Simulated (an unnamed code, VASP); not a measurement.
## As: VASP beside the unnamed code

```xyz
2
Lattice="1.8808 1.0859 3.5141 -1.8808 1.0859 3.5141 0.0000 -2.1718 3.5141" Properties=species:S:1:pos:R:3 pbc="T T T"
As    0.0000    0.0000    2.3825
As    0.0000    0.0000    8.1597
```

Alike in both runs: task single point; functional PBE0; k mesh 4 × 4 × 4; occupations fermi-dirac, width 0.05 eV; no spin polarisation.

|  | VASP | unnamed code |
| --- | --- | --- |
| version | VASP 6.6.1 | unnamed code |
| potentials or method | VASP PAW PBE potentials, release 64 (As_d) | unnamed-code PAW |
| plane-wave cutoff (eV) | 400 | 420 |
| valence electrons in the cell | 30 | 30 |

|  | VASP | unnamed code | unnamed code less VASP |
| --- | --- | --- | --- |
| gap on the k mesh at the Fermi level (eV) | 1.03 | 0.92 | -0.113 |
| least direct gap on the mesh (eV) | 1.14 | 1.07 | -0.070 |
| rms of the force components (eV/Å) | 0.107 | 0.122 | +0.0147 |

Atom by atom the forces differ by 0.015 eV/Å (rms over components).

The k mesh is coarse, so the values compare programs but aren't converged.

Cost of the runs:

|  | VASP | unnamed code |
| --- | --- | --- |
| wall time | not given | 9.5 s |
| run on | 1 core | 2 threads |
| processor | Intel Xeon 6975P-C (Granite Rapids) | Arm Neoverse V1 |
| launch command | `mpirun -np 1 vasp_std > vasp.out` | `dft run input.yaml --threads 2 --pin off --max-ram 5632MiB --backend cpu --events-out ev --progress --plain --runs-dir out` |

Each run was timed once on a shared host, so it is rough. A run may also have computed things that aren't shown. The unnamed code was a development build. These times show the scale of the cost.
